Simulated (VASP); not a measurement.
# Zn7Se8 (a cell with a defect) in VASP: single point with PBE

Aim: the single point of Zn7Se8 (a cell with a defect) with PBE.

Everything below comes from runs of VASP 6.6.1. Logs are shortened: lines on timing, memory, paths and dates and some standing lists are left out, and cuts for length are marked.

## (1) The cell of the first run

The cell holds a defect, 15 atoms: a = 8.106 Å, b = 8.106 Å, c = 8.106 Å, α = 60.00°, β = 60.00°, γ = 60.00°.

## (2) Single point, PBE (atoms taken out, then relaxed in part)

INCAR

```
SYSTEM = Zn7Se8
  PREC = Accurate
  ENCUT = 400
  EDIFF = 1E-6
  ISMEAR = 0
  SIGMA = 0.01
  LREAL = .False.
  LASPH = .True.
  NELM = 120
  ALGO = Normal
  ISIF = 2
  LWAVE = .False.
  LCHARG = .True.
  GGA = PE
  LELF = .True.
  LVHAR = .True.
  NBANDS = 79
  GGA_COMPAT = .False.
```

KPOINTS

```
regular mesh
0
Gamma
  2 2 2
  0 0 0
```

POSCAR

```
Zn7Se8
1.0
    0.0000000000      5.7317610682     -5.7317610682
    5.7317610682      5.7317610682      0.0000000000
    5.7317610682      0.0000000000     -5.7317610682
Zn Se
7 8
Direct
    0.4964015715      0.0029702736     -0.0047778769
    1.0064613802      0.4930117915     -0.0058545142
    1.0053461950      0.0028321854     -0.0047359639
    0.4965254384      0.4943156963      0.5040389047
    0.4952620648      0.0039881447      0.5054505440
    1.0050998839      0.4943462888      0.5039734237
    1.0008952856     -0.0015062899      0.4997400148
    0.3775035121      0.3761197771      0.3688769671
    0.3772845700      0.8734057477      0.3744905476
    0.8756879149      0.3749646611      0.3736449579
    0.8747878941      0.8734009744      0.3745142185
    0.3786097542      0.3753044533      0.8764519734
    0.3777024698      0.8669979125      0.8775638160
    0.8698665922      0.3752014485      0.8764007930
    0.8756493097      0.8725062527      0.8761290947
```

Potentials or basis: VASP PAW PBE potentials, release 64 (Zn, Se).

Command:

```sh
$ cat potpaw_PBE.64/Zn/POTCAR potpaw_PBE.64/Se/POTCAR > POTCAR
$ mpirun -np 1 vasp_std > vasp.out
```

OUTCAR:

```text
SYSTEM = Zn7Se8
   PREC = Accurate
   ENCUT = 400
   EDIFF = 1E-6
   ISMEAR = 0
   LREAL = .False.
   LASPH = .True.
   NELM = 120
   ISIF = 2
   GGA = PE

 ion  position               nearest neighbor table
   1  0.496  0.003  0.995-  12 2.47  13 2.47  15 2.51   9 2.51
   2  0.006  0.493  0.994-  14 2.46  12 2.46  15 2.51  10 2.51
   3  0.005  0.003  0.995-  13 2.47  14 2.47  15 2.51  11 2.51
   4  0.497  0.494  0.504-   8 2.47  12 2.47   9 2.51  10 2.51
   5  0.495  0.004  0.505-  13 2.46   8 2.46   9 2.51  11 2.51
   6  0.005  0.494  0.504-   8 2.47  14 2.47  11 2.51  10 2.51
   7  0.001  0.998  0.500-  15 2.49   9 2.49  11 2.49  10 2.49
   8  0.378  0.376  0.369-   5 2.46   4 2.47   6 2.47
   9  0.377  0.873  0.374-   7 2.49   4 2.51   1 2.51   5 2.51
  10  0.876  0.375  0.374-   7 2.49   6 2.51   4 2.51   2 2.51
  11  0.875  0.873  0.375-   7 2.49   6 2.51   3 2.51   5 2.51
  12  0.379  0.375  0.876-   2 2.46   1 2.47   4 2.47
  13  0.378  0.867  0.878-   5 2.46   1 2.47   3 2.47
  14  0.870  0.375  0.876-   2 2.46   3 2.47   6 2.47
  15  0.876  0.873  0.876-   7 2.49   3 2.51   1 2.51   2 2.51

  LATTYP: Found a face centered cubic cell.
 ALAT       =    11.4635221364

  Lattice vectors:

 A1 = (   0.0000000000,   5.7317610682,  -5.7317610682)
 A2 = (   5.7317610682,   5.7317610682,   0.0000000000)
 A3 = (   5.7317610682,   0.0000000000,  -5.7317610682)

Analysis of symmetry for initial positions (statically):
=====================================================================
 Subroutine PRICEL returns:
 Original cell was already a primitive cell.

 Routine SETGRP: Setting up the symmetry group for a
 face centered cubic supercell.

 Subroutine GETGRP returns: Found  1 space group operations
 (whereof  1 operations were pure point group operations)
 out of a pool of 48 trial point group operations.

The static configuration has the point symmetry C_1 .

Analysis of symmetry for dynamics (positions and initial velocities):
=====================================================================
 Subroutine PRICEL returns:
 Original cell was already a primitive cell.

 Routine SETGRP: Setting up the symmetry group for a
 face centered cubic supercell.

 Subroutine GETGRP returns: Found  1 space group operations
 (whereof  1 operations were pure point group operations)
 out of a pool of 48 trial point group operations.

The dynamic configuration has the point symmetry C_1 .

 Subroutine INISYM returns: Found  1 space group operations
 (whereof  1 operations are pure point group operations),
 and found     1 'primitive' translations

----------------------------------------------------------------------------------------

                                     Primitive cell

  volume of cell :     376.6121

  direct lattice vectors                    reciprocal lattice vectors
     0.000000000  5.731761068 -5.731761068    -0.087233224  0.087233224 -0.087233224
     5.731761068  5.731761068  0.000000000     0.087233224  0.087233224  0.087233224
     5.731761068  0.000000000 -5.731761068     0.087233224 -0.087233224 -0.087233224

  length of vectors
     8.105934239  8.105934239  8.105934239     0.151092377  0.151092377  0.151092377

  position of ions in fractional coordinates (direct lattice)
     0.496401572  0.002970274  0.995222123
     0.006461380  0.493011792  0.994145486
     0.005346195  0.002832185  0.995264036
     0.496525438  0.494315696  0.504038905
     0.495262065  0.003988145  0.505450544
     0.005099884  0.494346289  0.503973424
     0.000895286  0.998493710  0.499740015
     0.377503512  0.376119777  0.368876967
     0.377284570  0.873405748  0.374490548
     0.875687915  0.374964661  0.373644958
     0.874787894  0.873400974  0.374514219
     0.378609754  0.375304453  0.876451973
     0.377702470  0.866997912  0.877563816
     0.869866592  0.375201449  0.876400793
     0.875649310  0.872506253  0.876129095

  ion indices of the primitive-cell ions
   primitive index   ion index
                 1           1
                 2           2
                 3           3
                 4           4
                 5           5
                 6           6
                 7           7
                 8           8
                 9           9
                10          10
                11          11
                12          12
                13          13
                14          14
                15          15

----------------------------------------------------------------------------------------

 KPOINTS: regular mesh

Automatic generation of k-mesh.
 Grid dimensions read from file:
 generate k-points for:    2    2    2

 Generating k-lattice:

  Cartesian coordinates                     Fractional coordinates (reciprocal lattice)
    -0.043616612  0.043616612 -0.043616612     0.500000000  0.000000000  0.000000000
     0.043616612  0.043616612  0.043616612     0.000000000  0.500000000  0.000000000
     0.043616612 -0.043616612 -0.043616612     0.000000000  0.000000000  0.500000000

  Length of vectors
     0.075546188  0.075546188  0.075546188

  Shift w.r.t. Gamma in fractional coordinates (k-lattice)
     0.000000000  0.000000000  0.000000000

 Subroutine IBZKPT returns following result:
 ===========================================

 Found      8 irreducible k-points:

 Following reciprocal coordinates:
            Coordinates               Weight
  0.000000  0.000000  0.000000      1.000000
  0.500000  0.000000  0.000000      1.000000
  0.000000  0.500000  0.000000      1.000000
  0.000000  0.000000  0.500000      1.000000
  0.500000  0.500000  0.500000      1.000000
  0.500000  0.500000  0.000000      1.000000
  0.000000  0.500000  0.500000      1.000000
  0.500000  0.000000  0.500000      1.000000
   k-points           NKPTS =      8   k-points in BZ     NKDIM =      8   number of bands    NBANDS=     79
   number of dos      NEDOS =    301   number of ions     NIONS =     15
   total plane-waves  NPLWV = 157464
   dimension x,y,z NGX =    54 NGY =   54 NGZ =   54
   dimension x,y,z NGXF=   108 NGYF=  108 NGZF=  108
   ions per type =               7   8
   NGX,Y,Z   is equivalent  to a cutoff of  11.07, 11.07, 11.07 a.u.
   NGXF,Y,Z  is equivalent  to a cutoff of  22.15, 22.15, 22.15 a.u.
 SYSTEM =  Zn7Se8
   PREC   = accura    normal or accurate (medium, high low for compatibility)
   ISTART =      0    job   : 0-new  1-cont  2-samecut
   ICHARG =      2    charge: 1-file 2-atom 10-const
   ISPIN  =      1    spin polarized calculation?
   LNONCOLLINEAR =      F non collinear calculations
   LSORBIT =      F    spin-orbit coupling
   LASPH  =      T    aspherical Exc in radial PAW
   ENCUT  =  400.0 eV  29.40 Ry    5.42 a.u.  13.22 13.22 13.22*2*pi/ulx,y,z
   NELM   =    120;   NELMIN=  2; NELMDL= -5     # of ELM steps
   EDIFF  = 0.1E-05   stopping-criterion for ELM
   LREAL  =      F    real-space projection
   EDIFFG = 0.1E-04   stopping-criterion for IOM
   NSW    =      0    number of steps for IOM
   IBRION =     -1    ionic relax: 0-MD 1-quasi-New 2-CG
   NFREE  =      0    steps in history (QN), initial steepest desc. (CG)
   ISIF   =      2    stress and relaxation
   ISYM   =      2    0-nonsym 1-usesym 2-fastsym
   POTIM  = 0.5000    time-step for ionic-motion
   TEBEG  =    0.0;   TEEND  =   0.0 temperature during run
   PSTRESS=    0.0 pullay stress
   NELECT =     132.0000    total number of electrons
   NUPDOWN=      -1.0000    fix difference up-down
   EMIN   =  10.00;   EMAX   =-10.00  energy-range for DOS
   EFERMI =   0.00;   METHOD = LEGACY
   ISMEAR =     0;   SIGMA  =   0.01  broadening in eV -4-tet -1-fermi 0-gaus
   EFERMI_NEDOS =   21; number of points for ismear=-14 and -15
   IALGO  =     38    algorithm
   IMIX   =      4    mixing-type and parameters
     AMIX     =   0.40;   BMIX     =  1.00
     AMIX_MAG =   1.60;   BMIX_MAG =  1.00
  volume/ion in A,a.u.               =      25.11       169.43
  Fermi-wavevector in a.u.,A,eV,Ry     =   1.154254  2.181224 18.127074  1.332302
  Thomas-Fermi vector in A             =   2.290892
   LORBIT       =      0    0 simple, 1 ext, 2 COOP (PROOUT), +10 PAW based schemes
   GGA     = PE    functional components
   LHFCALC =     F    Hartree Fock is set to
   AEXX    =    0.0000 exact exchange contribution
   IVDW    =     0    specifies the selected vdW correction
   LEPSILON=     F    determine dielectric tensor
   LRPA    =     F    only Hartree local field effects (RPA)
 non-spin polarized calculation
 Gauss-broadening in eV      SIGMA  =   0.01
  energy-cutoff  :      400.00
  volume of cell :      376.61
 maximum number of plane-waves:      6855
 NGX is ok and might be reduce to    54

 number of electron     132.0000018 magnetization

 Free energy of the ion-electron system (eV)
  ---------------------------------------------------
  ext. energy  EPLUGINS =         0.00000000
  ---------------------------------------------------
  free energy    TOTEN  =       -43.62698425 eV

  energy without entropy =      -43.62163695  energy(sigma->0) =      -43.62431060

 E-fermi :   0.8497     XC(G=0):  -8.8974

 val. band max:        0.6307177135   @ k =   0.5000   0.0000   0.5000
 cond. band min:       0.8511966229   @ k =   0.0000   0.5000   0.0000
 fundamental gap:      0.2204789094
 Fermi energy:         0.8497153680

 k-point     1 :       0.0000    0.0000    0.0000
  band No.  band energies     occupation
      1     -11.9443      2.00000
      2     -11.2586      2.00000
      3     -11.2584      2.00000
      4     -11.2579      2.00000
      5     -11.1617      2.00000
      6     -10.9619      2.00000
[... 70 lines left out ...]
     77       4.5020      0.00000
     78       6.8178      0.00000
[... 565 lines left out ...]
     77       6.5721      0.00000
     78       6.5737      0.00000
 [bands above 78 left out]

------------------------ aborting loop because EDIFF is reached ----------------------------------------

  FORCE on cell =-STRESS in cart. coord.  units (eV):
  Direction    XX          YY          ZZ          XY          YZ          ZX
  --------------------------------------------------------------------------------------
  -------------------------------------------------------------------------------------
  Total       -2.9351890     -2.8342192     -2.8366572      0.0028988     -0.0004162      0.0007568
  in kB      -12.4868363    -12.0572924    -12.0676639      0.0123320     -0.0017707      0.0032195
  external PRESSURE =     -12.2039309 kB  Pullay stress =       0.0000000 kB

 VOLUME and BASIS-vectors are now :
 -----------------------------------------------------------------------------
  energy-cutoff  :      400.00
  volume of cell :      376.61
      direct lattice vectors                 reciprocal lattice vectors
     0.000000000  5.731761068 -5.731761068    -0.087233224  0.087233224 -0.087233224
     5.731761068  5.731761068  0.000000000     0.087233224  0.087233224  0.087233224
     5.731761068  0.000000000 -5.731761068     0.087233224 -0.087233224 -0.087233224

 POSITION                                       TOTAL-FORCE (eV/Angst)
 -----------------------------------------------------------------------------------
      5.72140      2.86228     -8.54963         0.001215      0.000731      0.018718
      8.52403      2.86286     -5.73524        -0.011659     -0.000590      0.000630
      5.72085      0.04688     -5.73526         0.002522      0.019570      0.000774
      5.72233      5.67926     -5.73500        -0.000471     -0.020273     -0.000031
      2.91998      2.86158     -5.73585         0.010820      0.002187      0.002156
      5.72213      2.86271     -2.91789        -0.000041     -0.000425     -0.020727
      8.58752      5.72826     -2.86952        -0.000139     -0.000019      0.000645
      4.27014      4.31959     -4.27807        -0.015639      0.008443      0.008624
      7.15264      7.16866     -4.30900         0.001934     -0.003379      0.003583
      4.29085      7.16844     -7.16088        -0.002477     -0.004042     -0.004055
      7.15275     10.02020     -7.16070         0.001919      0.004036     -0.003422
      7.17477      4.32126     -7.19371         0.015534      0.008798     -0.009070
      9.99941      7.13433     -7.19489        -0.016055     -0.009562     -0.009849
      7.17389      7.13643    -10.00919         0.015293     -0.008670      0.008514
     10.02276     10.02001    -10.04078        -0.002755      0.003197      0.003510
 -----------------------------------------------------------------------------------
    total drift:                                0.001800      0.000478      0.000408

  FREE ENERGIE OF THE ION-ELECTRON SYSTEM (eV)
  ---------------------------------------------------
  free  energy   TOTEN  =       -43.6269842461 eV

  energy  without entropy=      -43.6216369514  energy(sigma->0) =      -43.62431060
```

Run time: 7.3 min. Hardware: 1 thread of Intel Xeon 8481C, shared host; peak memory 0.42 GiB.

What came out:

```yaml
Free_energy: -43.6270 eV
Pressure: -1.2 GPa
Largest_force: 0.021 eV/Å
Band_gap_on_the_k_mesh: zero (bands 66 and 67 overlap by 0.47 eV)
```

Forces in eV/Å, atoms in the order of the input:
```
Zn   0.001  0.001  0.019
Zn  -0.012 -0.001  0.001
Zn   0.003  0.020  0.001
Zn   0.000 -0.020  0.000
Zn   0.011  0.002  0.002
Zn   0.000  0.000 -0.021
Zn   0.000  0.000  0.001
Se  -0.016  0.008  0.009
Se   0.002 -0.003  0.004
Se  -0.002 -0.004 -0.004
Se   0.002  0.004 -0.003
Se   0.016  0.009 -0.009
Se  -0.016 -0.010 -0.010
Se   0.015 -0.009  0.009
Se  -0.003  0.003  0.004
```

Caveat: the k points lie up to 0.47 Å⁻¹ apart; the cell differs from its parent crystal (atoms taken out, then relaxed in part).

The gap in the log of VASP goes by the Fermi energy; the results here count the filled bands.